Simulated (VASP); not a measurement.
# Ni (Fd-3m) in VASP: further runs

Ni is run at these levels: PBE; tasks: single point.

Program: VASP 6.6.1. These are calculated values, not measurements. Logs are shortened: lines on timing, memory, paths and dates and some standing lists are left out, and cuts for length are marked.

### 1 The cell of the first run

Symmetry: Fd-3m, No. 227, cubic system. Conventional cell: a = 4.960 Å, b = 4.960 Å, c = 4.960 Å, α = 90.00°, β = 90.00°, γ = 90.00°. Within 2.8 Å of Ni (site symmetry -43m) lie 4 Ni at 2.15 Å.

This isn't the form of Ni at room conditions, which is fcc.

### 2 Single point, PBE, collinear spin, ferromagnetic start (15.26 Å³/atom)

Input file INCAR:

```
SYSTEM = Ni
  PREC = Accurate
  ENCUT = 520
  EDIFF = 1E-7
  ISMEAR = -1
  SIGMA = 0.05
  LREAL = .FALSE.
  LASPH = .TRUE.
  NELM = 150
  ALGO = Normal
  ISIF = 2
  LWAVE = .FALSE.
  LCHARG = .FALSE.
  ISPIN = 2
  MAGMOM = 0.839 0.839
  LORBIT = 11
  LMAXMIX = 4
  GGA = PE
  NBANDS = 21
```

Input file KPOINTS:

```
regular mesh
0
G
  17 17 17
  0 0 0
```

Input file POSCAR:

```
Ni
1.0
    0.0000000000      2.4802155929      2.4802155929
    2.4802155929      0.0000000000      2.4802155929
    2.4802155929      2.4802155929      0.0000000000
Ni
2
Direct
    0.1250000000      0.1250000000      0.1250000000
    0.8750000000      0.8750000000      0.8750000000
```

Potentials or basis: VASP PAW PBE potentials, release 64 (Ni).

Launch:

```
cat potpaw_PBE.64/Ni/POTCAR > POTCAR
mpirun -np 1 vasp_std > vasp.out
```

OUTCAR:

```text
SYSTEM = Ni
   PREC = Accurate
   ENCUT = 520
   EDIFF = 1E-7
   ISMEAR = -1
   LREAL = .FALSE.
   LASPH = .TRUE.
   NELM = 150
   ISIF = 2
   ISPIN = 2
   LORBIT = 11
   GGA = PE

 ion  position               nearest neighbor table
   1  0.125  0.125  0.125-   2 2.15   2 2.15   2 2.15   2 2.15
   2  0.875  0.875  0.875-   1 2.15   1 2.15   1 2.15   1 2.15

  LATTYP: Found a face centered cubic cell.
 ALAT       =     4.9604311858

  Lattice vectors:

 A1 = (   0.0000000000,   2.4802155929,   2.4802155929)
 A2 = (   2.4802155929,   0.0000000000,   2.4802155929)
 A3 = (   2.4802155929,   2.4802155929,   0.0000000000)

Analysis of symmetry for initial positions (statically):
=====================================================================
 Subroutine PRICEL returns:
 Original cell was already a primitive cell.

 Routine SETGRP: Setting up the symmetry group for a
 face centered cubic supercell.

 Subroutine GETGRP returns: Found 48 space group operations
 (whereof 12 operations were pure point group operations)
 out of a pool of 48 trial point group operations.

The static configuration has the point symmetry D_3d.
 The point group associated with its full space group is O_h .

Analysis of symmetry for dynamics (positions and initial velocities):
=====================================================================
 Subroutine PRICEL returns:
 Original cell was already a primitive cell.

 Routine SETGRP: Setting up the symmetry group for a
 face centered cubic supercell.

 Subroutine GETGRP returns: Found 48 space group operations
 (whereof 12 operations were pure point group operations)
 out of a pool of 48 trial point group operations.

The dynamic configuration has the point symmetry D_3d.
 The point group associated with its full space group is O_h .

Analysis of structural, dynamic, and magnetic symmetry:
=====================================================================
 Subroutine PRICEL returns:
 Original cell was already a primitive cell.

 Routine SETGRP: Setting up the symmetry group for a
 face centered cubic supercell.

 Subroutine GETGRP returns: Found 48 space group operations
 (whereof 12 operations were pure point group operations)
 out of a pool of 48 trial point group operations.

The overall configuration has the point symmetry D_3d.
 The point group associated with its full space group is O_h .

 Subroutine INISYM returns: Found 48 space group operations
 (whereof 12 operations are pure point group operations),
 and found     1 'primitive' translations

----------------------------------------------------------------------------------------

                                     Primitive cell

  volume of cell :      30.5139

  direct lattice vectors                    reciprocal lattice vectors
     0.000000000  2.480215593  2.480215593    -0.201595378  0.201595378  0.201595378
     2.480215593  0.000000000  2.480215593     0.201595378 -0.201595378  0.201595378
     2.480215593  2.480215593  0.000000000     0.201595378  0.201595378 -0.201595378

  length of vectors
     3.507554529  3.507554529  3.507554529     0.349173437  0.349173437  0.349173437

  position of ions in fractional coordinates (direct lattice)
     0.125000000  0.125000000  0.125000000
     0.875000000  0.875000000  0.875000000

  ion indices of the primitive-cell ions
   primitive index   ion index
                 1           1
                 2           2

----------------------------------------------------------------------------------------

 KPOINTS: regular mesh

Automatic generation of k-mesh.
 Grid dimensions read from file:
 generate k-points for:   17   17   17

 Generating k-lattice:

  Cartesian coordinates                     Fractional coordinates (reciprocal lattice)
    -0.011858552  0.011858552  0.011858552     0.058823529  0.000000000  0.000000000
     0.011858552 -0.011858552  0.011858552     0.000000000  0.058823529  0.000000000
     0.011858552  0.011858552 -0.011858552     0.000000000  0.000000000  0.058823529

  Length of vectors
     0.020539614  0.020539614  0.020539614

  Shift w.r.t. Gamma in fractional coordinates (k-lattice)
     0.000000000  0.000000000  0.000000000

 Subroutine IBZKPT returns following result:
 ===========================================

 Found    165 irreducible k-points:

 Following reciprocal coordinates:
            Coordinates               Weight
  0.000000  0.000000  0.000000      1.000000
  0.058824  0.000000  0.000000      8.000000
  0.117647  0.000000  0.000000      8.000000
  0.176471  0.000000  0.000000      8.000000
  0.235294  0.000000  0.000000      8.000000
  0.294118  0.000000  0.000000      8.000000
[... 16 lines left out ...]
 -0.176471  0.058824  0.000000     24.000000
 -0.117647  0.058824  0.000000     24.000000
 [... further k-points ...]
   k-points           NKPTS =    165   k-points in BZ     NKDIM =    165   number of bands    NBANDS=     21
   number of dos      NEDOS =    301   number of ions     NIONS =      2
   total plane-waves  NPLWV =  21952
   dimension x,y,z NGX =    28 NGY =   28 NGZ =   28
   dimension x,y,z NGXF=    56 NGYF=   56 NGZF=   56
   ions per type =               2
   NGX,Y,Z   is equivalent  to a cutoff of  13.27, 13.27, 13.27 a.u.
   NGXF,Y,Z  is equivalent  to a cutoff of  26.54, 26.54, 26.54 a.u.
 SYSTEM =  Ni
   PREC   = accura    normal or accurate (medium, high low for compatibility)
   ISTART =      0    job   : 0-new  1-cont  2-samecut
   ICHARG =      2    charge: 1-file 2-atom 10-const
   ISPIN  =      2    spin polarized calculation?
   LNONCOLLINEAR =      F non collinear calculations
   LSORBIT =      F    spin-orbit coupling
   LASPH  =      T    aspherical Exc in radial PAW
   ENCUT  =  520.0 eV  38.22 Ry    6.18 a.u.   6.52  6.52  6.52*2*pi/ulx,y,z
   NELM   =    150;   NELMIN=  2; NELMDL= -5     # of ELM steps
   EDIFF  = 0.1E-06   stopping-criterion for ELM
   LREAL  =      F    real-space projection
   EDIFFG = 0.1E-05   stopping-criterion for IOM
   NSW    =      0    number of steps for IOM
   IBRION =     -1    ionic relax: 0-MD 1-quasi-New 2-CG
   NFREE  =      0    steps in history (QN), initial steepest desc. (CG)
   ISIF   =      2    stress and relaxation
   ISYM   =      2    0-nonsym 1-usesym 2-fastsym
   POTIM  = 0.5000    time-step for ionic-motion
   TEBEG  =    0.0;   TEEND  =   0.0 temperature during run
   PSTRESS=    0.0 pullay stress
   NELECT =      20.0000    total number of electrons
   NUPDOWN=      -1.0000    fix difference up-down
   EMIN   =  10.00;   EMAX   =-10.00  energy-range for DOS
   EFERMI =   0.00;   METHOD = LEGACY
   ISMEAR =    -1;   SIGMA  =   0.05  broadening in eV -4-tet -1-fermi 0-gaus
   EFERMI_NEDOS =   21; number of points for ismear=-14 and -15
   IALGO  =     38    algorithm
   IMIX   =      4    mixing-type and parameters
     AMIX     =   0.40;   BMIX     =  1.00
     AMIX_MAG =   1.60;   BMIX_MAG =  1.00
  volume/ion in A,a.u.               =      15.26       102.96
  Fermi-wavevector in a.u.,A,eV,Ry     =   1.422063  2.687309 27.514547  2.022262
  Thomas-Fermi vector in A             =   2.542806
   LORBIT       =     11    0 simple, 1 ext, 2 COOP (PROOUT), +10 PAW based schemes
   GGA     = PE    functional components
   LHFCALC =     F    Hartree Fock is set to
   AEXX    =    0.0000 exact exchange contribution
   IVDW    =     0    specifies the selected vdW correction
   LEPSILON=     F    determine dielectric tensor
   LRPA    =     F    only Hartree local field effects (RPA)
 spin polarized calculation
  energy-cutoff  :      520.00
  volume of cell :       30.51
 maximum number of plane-waves:       869
 NGX is ok and might be reduce to    28

 number of electron      20.0000018 magnetization       1.5734002

 Free energy of the ion-electron system (eV)
  ---------------------------------------------------
  ext. energy  EPLUGINS =         0.00000000
  ---------------------------------------------------
  free energy    TOTEN  =        -8.49736092 eV

  energy without entropy =       -8.47111519  energy(sigma->0) =       -8.48423806

 E-fermi :   5.5200     XC(G=0): -11.0840

 val. band max:        5.5187771956   @ k =  -0.4118   0.2353   0.0000
 cond. band min:       5.5216523152   @ k =  -0.2941   0.0588   0.0000
 fundamental gap:      0.0028751196
 Fermi energy:         5.5200050571

 spin component 1

 k-point     1 :       0.0000    0.0000    0.0000
  band No.  band energies     occupation
      1      -1.4657      1.00000
      2       2.0635      1.00000
      3       2.0635      1.00000
      4       2.1326      1.00000
      5       2.1326      1.00000
      6       2.1326      1.00000
[... 13 lines left out ...]
     20      23.1659      0.00000
     21      23.1659      0.00000
[... 529 lines left out ...]
 k-point    24 :      -0.1176    0.0588    0.0000
  band No.  band energies     occupation
      1      -1.0531      1.00000
      2       1.8549      1.00000
      3       1.9851      1.00000
      4       2.1508      1.00000
      5       2.2997      1.00000
      6       2.4049      1.00000
[... 13 lines left out ...]
     20      23.1583      0.00000
     21      23.4654      0.00000

 [... further k-points ...]

 spin component 2

 k-point     1 :       0.0000    0.0000    0.0000
  band No.  band energies     occupation
      1      -1.4561      1.00000
      2       2.7905      1.00000
      3       2.7905      1.00000
      4       2.8727      1.00000
      5       2.8727      1.00000
      6       2.8727      1.00000
[... 13 lines left out ...]
     20      23.1602      0.00000
     21      23.1602      0.00000
[... 529 lines left out ...]
 k-point    24 :      -0.1176    0.0588    0.0000
  band No.  band energies     occupation
      1      -1.0415      1.00000
      2       2.5760      1.00000
      3       2.7106      1.00000
      4       2.8974      1.00000
      5       3.0458      1.00000
      6       3.1544      1.00000
[... 13 lines left out ...]
     20      23.2037      0.00000
     21      23.5210      0.00000

 [... further k-points ...]

------------------------ aborting loop because EDIFF is reached ----------------------------------------

  FORCE on cell =-STRESS in cart. coord.  units (eV):
  Direction    XX          YY          ZZ          XY          YZ          ZX
  --------------------------------------------------------------------------------------
  -------------------------------------------------------------------------------------
  Total        1.7183210      1.7183210      1.7183210      0.0000000      0.0000000     -0.0000000
  in kB       90.2228607     90.2228607     90.2228607      0.0000000      0.0000000     -0.0000000
  external PRESSURE =      90.2228607 kB  Pullay stress =       0.0000000 kB

 VOLUME and BASIS-vectors are now :
 -----------------------------------------------------------------------------
  energy-cutoff  :      520.00
  volume of cell :       30.51
      direct lattice vectors                 reciprocal lattice vectors
     0.000000000  2.480215593  2.480215593    -0.201595378  0.201595378  0.201595378
     2.480215593  0.000000000  2.480215593     0.201595378 -0.201595378  0.201595378
     2.480215593  2.480215593  0.000000000     0.201595378  0.201595378 -0.201595378

 POSITION                                       TOTAL-FORCE (eV/Angst)
 -----------------------------------------------------------------------------------
      0.62005      0.62005      0.62005        -0.000000     -0.000000     -0.000000
      4.34038      4.34038      4.34038         0.000000      0.000000      0.000000
 -----------------------------------------------------------------------------------
    total drift:                                0.000000      0.000000     -0.000000

  FREE ENERGIE OF THE ION-ELECTRON SYSTEM (eV)
  ---------------------------------------------------
  free  energy   TOTEN  =        -8.4973609218 eV

  energy  without entropy=       -8.4711151893  energy(sigma->0) =       -8.48423806

 total charge

# of ion       s       p       d       tot
------------------------------------------
    1        0.568   0.393   8.363   9.324
    2        0.568   0.393   8.363   9.324
--------------------------------------------------
tot          1.136   0.786  16.727  18.649

 magnetization (x)

# of ion       s       p       d       tot
------------------------------------------
    1       -0.014  -0.016   0.815   0.785
    2       -0.014  -0.016   0.815   0.785
--------------------------------------------------
tot         -0.028  -0.032   1.629   1.570
```

Wall time 1.9 min (1 thread of Intel Xeon 6975P-C (Granite Rapids), shared host); peak memory 0.27 GiB.

What came out:

| Quantity | Value |
| --- | --- |
| Free energy | -8.4974 eV |
| Pressure | 9.0 GPa |
| Net moment | 1.57 μB per cell |
| Site moments | Ni +0.79 μB |
| Valence electrons inside the program's atomic spheres | Ni 9.32 |

Levels at points of the mesh, in eV from the Fermi level:
Spin up:
```csv
k point,band 8,band 9,band 10,band 11,band 12,band 13,band 14,band 15
"(0.00, 0.00, 0.00)",-1.82,-1.82,-0.76,-0.76,12.38,12.38,12.38,12.84
```
Spin down:
| k point | band 5 | band 6 | band 7 | band 8 | band 9 | band 10 | band 11 | band 12 | band 13 | band 14 |
| --- | --- | --- | --- | --- | --- | --- | --- | --- | --- | --- |
| (0.00, 0.00, 0.00) | -2.65 | -2.65 | -1.00 | -1.00 | -1.00 | 0.15 | 0.15 | 12.54 | 12.54 | 12.54 |

Caveat: the cell stands under pressure.

### 3 Single point, PBE, collinear spin, ferromagnetic start

This run uses another cell than the first one, of 16.58 Å³/atom.

Input file INCAR:

```
PREC     = Accurate       # precision mode
ENCUT    = 600            # plane-wave cutoff, eV
EDIFF    = 1E-6           # SCF threshold, eV
ISMEAR   = -1             # smearing method
SIGMA    = 0.1            # smearing width, eV
LREAL    = False          # projectors in reciprocal space
LASPH    = True           # aspherical terms in the spheres
NELM     = 200            # most SCF steps
ALGO     = Normal         # electronic algorithm
ISIF     = 2              # what is computed and relaxed
LWAVE    = False          # write WAVECAR
LCHARG   = False          # write CHGCAR
ISPIN    = 2              # spin polarisation
MAGMOM   = -0.839 -0.839  # initial moments
LORBIT   = 11             # projections on sites
LMAXMIX  = 4              # l up to which the mixer works
GGA      = PE             # functional
NBANDS   = 21             # bands
GGA_COMPAT= False
```

Input file KPOINTS:

```
Automatic mesh
0
Gamma
  6 6 6
```

Input file POSCAR:

```
Ni
1.0
    0.0000000000      2.5501212518      2.5501212518
    2.5501212518      0.0000000000      2.5501212518
    2.5501212518      2.5501212518      0.0000000000
Ni
2
Direct
    0.1250000000      0.1250000000      0.1250000000
    0.8750000000      0.8750000000      0.8750000000
```

Potentials or basis: VASP PAW PBE potentials, release 64 (Ni).

Launch:

```
cat potpaw_PBE.64/Ni/POTCAR > POTCAR
mpirun -np 1 vasp_std > vasp.out
```

It took 64 s on 1 thread of Intel Xeon 8481C, shared host; peak memory 0.19 GiB.

Results (log left out):

```
Free energy                                           : -8.6103 eV
Pressure                                              : 0.3 GPa
Net moment                                            : -1.52 μB per cell
Site moments                                          : Ni -0.77 μB
Valence electrons inside the program's atomic spheres : Ni 9.22
```

Levels at points of the mesh, in eV from the Fermi level:
Spin up:
```tsv
k point	band 6	band 7	band 8	band 9	band 10	band 11	band 12	band 13
(0.00, 0.00, 0.00)	-2.37	-0.87	-0.87	-0.87	0.13	0.13	11.75	11.75
(0.50, 0.00, 0.00)	-2.31	-1.46	-0.55	-0.55	0.00	0.00	1.04	8.55
(0.50, 0.50, 0.00)	-1.99	-1.09	-1.09	0.14	0.14	1.42	1.42	4.41
```
Spin down:
```tsv
k point	band 8	band 9	band 10	band 11	band 12	band 13	band 14	band 15
(0.00, 0.00, 0.00)	-1.68	-1.68	-0.74	-0.74	11.61	11.61	11.61	12.18
(0.50, 0.00, 0.00)	-1.35	-1.35	-0.89	-0.89	0.34	8.45	8.45	12.16
(0.50, 0.50, 0.00)	-1.88	-0.77	-0.77	0.93	0.93	4.42	4.42	9.19
```

### 4 Single point, PBE, collinear spin, ferromagnetic start

This run uses another cell than the first one, of 16.58 Å³/atom.

Input file INCAR:

```
SYSTEM = Ni
ALGO = Normal ; EDIFF = 1E-6
ENCUT = 600 ; GGA = PE
GGA_COMPAT = .False. ; ISIF = 2
ISMEAR = -1 ; ISPIN = 2
LASPH = .True. ; LCHARG = .True.
LELF = .True. ; LMAXMIX = 4
LORBIT = 11 ; LREAL = .False.
LVHAR = .True. ; LWAVE = .False.
MAGMOM = 0.839 0.839 ; NBANDS = 21
NELM = 200 ; PREC = Accurate
SIGMA = 0.1
```

Input file KPOINTS:

```
k-points
0
Gamma
  6 6 6
  0 0 0
```

Input file POSCAR:

```
Ni
1.0
    0.0000000000      2.5501173767      2.5501173767
    2.5501173767      0.0000000000      2.5501173767
    2.5501173767      2.5501173767      0.0000000000
Ni
2
Direct
    0.1250000000      0.1250000000      0.1250000000
    0.8750000000      0.8750000000      0.8750000000
```

Launch:

```
cat potpaw_PBE.64/Ni/POTCAR > POTCAR
mpirun -np 1 vasp_std > vasp.out
```

Run time: 42 s. Hardware: 1 thread of Intel Xeon (Emerald Rapids), shared host; peak memory 0.19 GiB.

The run converged. Its results:

```
Free energy                                           : -8.6103 eV
Pressure                                              : 0.3 GPa
Net moment                                            : 1.52 μB per cell
Site moments                                          : Ni +0.77 μB
Valence electrons inside the program's atomic spheres : Ni 9.22
```

Levels at points of the mesh, in eV from the Fermi level:
Spin up:
```tsv
k point	band 9	band 10	band 11	band 12	band 13	band 14
(0.00, 0.00, 0.00)	-1.68	-0.74	-0.74	11.61	11.61	11.61
(0.50, 0.00, 0.00)	-1.35	-0.89	-0.89	0.34	8.45	8.45
(0.50, 0.50, 0.00)	-0.77	-0.77	0.93	0.93	4.42	4.42
```
Spin down:
```tsv
k point	band 7	band 8	band 9	band 10	band 11	band 12
(0.00, 0.00, 0.00)	-0.87	-0.87	-0.87	0.13	0.13	11.75
(0.50, 0.00, 0.00)	-1.46	-0.55	-0.55	0.00	0.00	1.04
(0.50, 0.50, 0.00)	-1.09	-1.09	0.14	0.14	1.42	1.42
```
